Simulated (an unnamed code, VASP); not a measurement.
One calculation of TiTe2, two programs

```
Ti Te
1.0
     1.88767    1.08985    6.86863
    -1.88767    1.08985    6.86863
     0.00000   -2.17969    6.86863
Ti Te
1 2
Direct
  0.00000 0.00000 0.00000
  0.25060 0.25060 0.25060
  0.74940 0.74940 0.74940
```

Alike in both runs: task single point; functional HSE06; k mesh 4 × 4 × 4; occupations fermi-dirac, width 0.02 eV; no spin polarisation.

|  | VASP | unnamed code |
| --- | --- | --- |
| version | VASP 6.6.1 | unnamed code |
| potentials or method | VASP PAW PBE potentials, release 64 (Ti_sv, Te) | plane waves, PAW |
| plane-wave cutoff (eV) | 450 | 420 |
| valence electrons in the cell | 24 | 44 |

```tsv
	VASP	unnamed code	unnamed code less VASP
pressure (GPa)	-0.7	-0.4	+0.30
traceless stress, the component that is largest in VASP (GPa)	0.88	0.84	-0.046
rms of the force components (eV/Å)	0.055	0.047	-0.0071
```

Atom by atom the forces differ by 0.007 eV/Å (rms over components). VASP's potentials hold 24 valence electrons a cell and the unnamed code's 44, so a difference there can come from the potentials and not from the codes. The unnamed code's warnings: filled band counts differ across k points, stress exchange threshold loose, stress scf threshold loose.

The k mesh is coarse, so the values compare programs but aren't converged. Spin-orbit coupling is off throughout.

How long it took:

- unnamed code: 19 s of wall time on 4 threads of an Arm Neoverse V1, started by `dft run input.yaml --threads 4 --pin off --max-ram 3686MiB --backend cpu --events-out ev --progress --plain --runs-dir out`.

Each run was timed once on a host shared with other jobs, which can slow it. A time includes anything else that the run computed. The unnamed code was a development build. These times show the scale of the cost.
